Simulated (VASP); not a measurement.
La3Ag, 4 atoms in the cell. Symmetry: Pm-3m, No. 221, cubic system. The conventional cell has a = 5.020 Å, b = 5.020 Å, c = 5.020 Å, α = 90.00°, β = 90.00°, γ = 90.00°. Within 4.7 Å of Ag (site symmetry m-3m) lie 12 La at 3.55 Å. Within 4.7 Å of La (site symmetry 4/mmm) lie 4 Ag at 3.55 Å and 8 La at 3.55 Å. 

```yaml
Program: VASP 6.6.1
Task: relaxation of cell and atoms
Functional: LDA
Potentials_or_basis: VASP PAW LDA potentials, release 64 (Ag, La)
Cutoff: 500 eV
k_mesh: 5 × 5 × 5
Occupations: gaussian, width 0.05 eV
Spin: no spin polarisation
Dipole_correction: no
Further_INCAR_settings: ALGO = Normal; EDIFF = 1e-07; IBRION = 2; EDIFFG = -0.02; NSW = 80; ISIF = 3
```

Potentials or basis: VASP PAW LDA potentials, release 64 (Ag, La).

Command:

```console
$ cat potpaw_LDA.64/Ag/POTCAR potpaw_LDA.64/La/POTCAR > POTCAR
$ mpirun -np 1 vasp_std > vasp.out
```

Hardware: 1 thread of Intel(R) Xeon(R) Processor (Emerald Rapids), on a shared host.

Problem. Estimate the wall time of this run.

Solution. Wall time 2 min on 1 thread of Intel(R) Xeon(R) Processor (Emerald Rapids), on a shared host, peak memory 0.22 GiB. Counts: scf iterations 35, k points 10, ion steps 3.
